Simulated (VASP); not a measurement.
Input of a VASP 6.6.1 run:

File INCAR:

```
SYSTEM = WSe2
PREC     = Accurate       ! precision mode
ENCUT    = 520            ! plane-wave cutoff, eV
EDIFF    = 1E-6           ! SCF threshold, eV
ISMEAR   = 0              ! smearing method
SIGMA    = 0.05           ! smearing width, eV
LREAL    = .FALSE.        ! projectors in reciprocal space
LASPH    = .TRUE.         ! aspherical terms in the spheres
NELM     = 80             ! most SCF steps
ALGO     = Normal         ! electronic algorithm
ISIF     = 2              ! what is computed and relaxed
LWAVE    = .FALSE.        ! write WAVECAR
LCHARG   = .TRUE.         ! write CHGCAR
GGA      = PS             ! functional
LELF     = .TRUE.         ! ELF
LVHAR    = .TRUE.       
NBANDS   = 35             ! bands
```

The input KPOINTS:

```
regular mesh
0
G
  9 9 2
  0 0 0
```

POSCAR

```
WSe2
1.0
   -3.2711504052      0.0000000000      0.0000000000
   -1.6355752026     -2.8328993505      0.0000000000
   -2.4533628039     -1.4164496753     13.2206689562
W Se
2 4
Direct
    0.0516833333      0.0516833333      0.5633000000
    0.6350166667      0.6350166667      0.0633000000
   -0.1350097572     -0.1350097572      0.9366861811
    0.4483235761      0.4483235761      0.4366861811
    0.2383764239      0.2383764239      0.1899138189
    0.3217097572      0.3217097572      0.6899138189
```

Potentials or basis: VASP PAW PBE potentials, release 64 (W_sv, Se).

Run with:

```console
$ cat potpaw_PBE.64/W_sv/POTCAR potpaw_PBE.64/Se/POTCAR > POTCAR
$ mpirun -np 1 vasp_std > vasp.out
```

**Question.** What does it give for the band gap on the k mesh?

**Answer.** Zero (filled and empty bands touch).

**Question.** Predict the largest force.

**Answer.** 18.733 eV/Å.

**Question.** What does it give for the pressure?

**Answer.** 16.6 GPa.

Forces in eV/Å, atoms in the order of the input:
```
W    -0.010  -0.006  -0.005
W     7.052   4.071  16.170
Se   -7.838  -4.525 -16.402
Se    0.001   0.001  -0.098
Se    0.807   0.466   0.247
Se   -0.012  -0.007   0.087
```

Caveat: the cell differs from its parent crystal (the part above a cut slid along it); the stress differs along the axes, from 3 to 36 GPa; the PAW data sets were made with another functional, which shifts forces and pressure a little; spin-orbit coupling is left out, which moves the levels of the heavy elements; this functional lacks dispersion, which binds layers or chains, so the pressure and a relaxed spacing across them are unreliable.

The PBEsol single point behind this (6 atoms in its input) needed 2.2 min of wall time on one MPI rank of AMD EPYC 9R45 (Zen 5). The host was shared with other jobs.
